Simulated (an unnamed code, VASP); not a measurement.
Two plane-wave programs on Te2Mo

Contents of INCAR:

```
PREC     = Accurate       # precision mode
ENCUT    = 520            # plane-wave cutoff, eV
EDIFF    = 1E-7           # SCF threshold, eV
ISMEAR   = 0              # smearing method
SIGMA    = 0.05           # smearing width, eV
LREAL    = False          # projectors in reciprocal space
LASPH    = True           # aspherical terms in the spheres
NELM     = 80             # most SCF steps
ALGO     = Normal         # electronic algorithm
ISIF     = 2              # what is computed and relaxed
LWAVE    = False          # write WAVECAR
LCHARG   = False          # write CHGCAR
GGA      = PE             # functional
NBANDS   = 20             # bands
```

Contents of KPOINTS:

```
Automatic mesh
0
Gamma
  12 12 2
```

Contents of POSCAR:

```
Te2Mo
1.0
    3.5993453285      0.0000000000      0.0000000000
   -1.7996726643      3.1171244914      0.0000000000
    0.0000000000      0.0000000000     15.7219403948
Te Mo
2 1
Direct
    0.3333333333      0.6666666667      0.8967969900
    0.3333333333      0.6666666667      0.1032030100
    0.0000000000      0.0000000000      0.0000000000
```

Input for the unnamed code:

```yaml
crystal:
  lattice:
    - [3.5993453285, 0.0, 0.0]
    - [-1.7996726643, 3.1171244914, 0.0]
    - [0.0, 0.0, 15.7219403948]
  atoms:
    - { symbol: Te, position: [0.3333333333, 0.6666666667, 0.89679699] }
    - { symbol: Te, position: [0.3333333333, 0.6666666667, 0.10320301] }
    - { symbol: Mo, position: [0.0, 0.0, 0.0] }
basis:
  ecutwfc: 420
kpoints:
  mp_grid: { grid: [12, 12, 2] }
hamiltonian:
  xc: pbe
  pseudopotentials: { kind: paw, paw: { folder: soft_1 } }
scf:
  occupations: { method: gaussian, width: 0.05 }
output:
  forces: true
  stress: true
  eigenvalues: true
```

Alike in both runs: task single point; functional PBE; k mesh 12 × 12 × 2; occupations gaussian, width 0.05 eV; no spin polarisation.

|  | VASP | unnamed code |
| --- | --- | --- |
| version | VASP 6.6.1 | unnamed code |
| potentials or method | VASP PAW PBE potentials, release 64 (Te, Mo_sv) | scalar-relativistic, plane waves, PAW |
| plane-wave cutoff (eV) | 520 | 420 |
| valence electrons in the cell | 26 | 46 |

The unnamed code gave:

| Property | Result |
| --- | --- |
| gap on the k mesh at the Fermi level (eV) | 0.48 |
| least direct gap on the mesh (eV) | 0.78 |
| rms of the force components (eV/Å) | 1.334 |

What did VASP give for the same quantities?

gap on the k mesh at the Fermi level (eV): 0.46; least direct gap on the mesh (eV): 0.77; rms of the force components (eV/Å): 1.349.

Atom by atom the forces differ by 0.015 eV/Å (rms over components). VASP's potentials hold 26 valence electrons a cell and the unnamed code's 46, so a difference there can come from the potentials and not from the codes.

Spin-orbit coupling is off throughout.

How long it took:

|  | unnamed code | VASP |
| --- | --- | --- |
| wall time | 29 s | not given |
| run on | 1 thread | 1 core |
| processor | Arm Neoverse N1 | AMD EPYC 9R45 (Zen 5) |
| launch command | `dft run input.yaml --threads 1 --pin off --max-ram 2048MiB --backend cpu --events-out ev --progress --plain --runs-dir out` | `mpirun -np 1 vasp_std > vasp.out` |

Each time is that of a single run on a shared host, so it is rough. A run may also have computed things that aren't shown. The unnamed code was a development build.
